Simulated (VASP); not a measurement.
Set up this calculation in VASP 6.6.1, as the native input.

| Property | Result |
| --- | --- |
| Task | single point |
| Functional | LDA |
| Potentials or basis | VASP PAW LDA potentials, release 64 (Si) |
| Cutoff | 520 eV |
| k mesh | 10 × 10 × 6 |
| Occupations | gaussian, width 0.05 eV |
| Spin | no spin polarisation |
| Dipole correction | no |
| Further INCAR settings | ALGO = Normal; EDIFF = 1e-07; NBANDS = 16 |

The structure of Si lies in POSCAR:

```
Si
1.0
    0.0000000000     -2.7007989451     -2.7007989451
    0.0000000000      2.7007989451     -2.7007989451
    5.1493432687      0.0000000000      0.0000000000
Si
4
Direct
    0.5000000000      0.5000000000     -0.0183279100
    0.0000000000      0.0000000000      0.5183279100
    0.0000000000      0.5000000000      0.2500000000
    0.5000000000      0.0000000000      0.7500000000
```

This cell differs from its parent crystal: atoms displaced along a vibrational mode, the cell strained.

These files were run (other wordings do the same):

INCAR

```
SYSTEM = Si
ALGO     = Normal         ! electronic algorithm
EDIFF    = 1E-7           ! SCF threshold, eV
ENCUT    = 520            ! plane-wave cutoff, eV
GGA      = CA             ! functional
ISIF     = 2              ! what is computed and relaxed
ISMEAR   = 0              ! smearing method
LASPH    = .True.         ! aspherical terms in the spheres
LCHARG   = .True.         ! write CHGCAR
LELF     = .True.         ! ELF
LREAL    = .False.        ! projectors in reciprocal space
LVHAR    = .True.       
LWAVE    = .False.        ! write WAVECAR
NBANDS   = 16             ! bands
NELM     = 80             ! most SCF steps
PREC     = Accurate       ! precision mode
SIGMA    = 0.05           ! smearing width, eV
```

KPOINTS

```
k-points
0
Gamma
  10 10 6
  0 0 0
```

Potentials or basis: VASP PAW LDA potentials, release 64 (Si).

The run is started by

```bash
$ cat potpaw_LDA.64/Si/POTCAR > POTCAR
$ mpirun -np 1 vasp_std > vasp.out
```

Results of the run:

```
Pressure               : 5.5 GPa
Largest force          : 1.689 eV/Å
Band gap on the k mesh : 0.15 eV (least direct gap 0.26 eV)
```

Caveat: the cell differs from its parent crystal (atoms displaced along a vibrational mode, the cell strained); the cell stands under pressure; forces of over 1 eV/Å act on the atoms, so gaps and moduli don't describe the material at rest.

It took 38 s on 1 thread of AMD EPYC 9R45 96-Core Processor (Zen 5), on a shared host, peak memory 0.16 GiB.
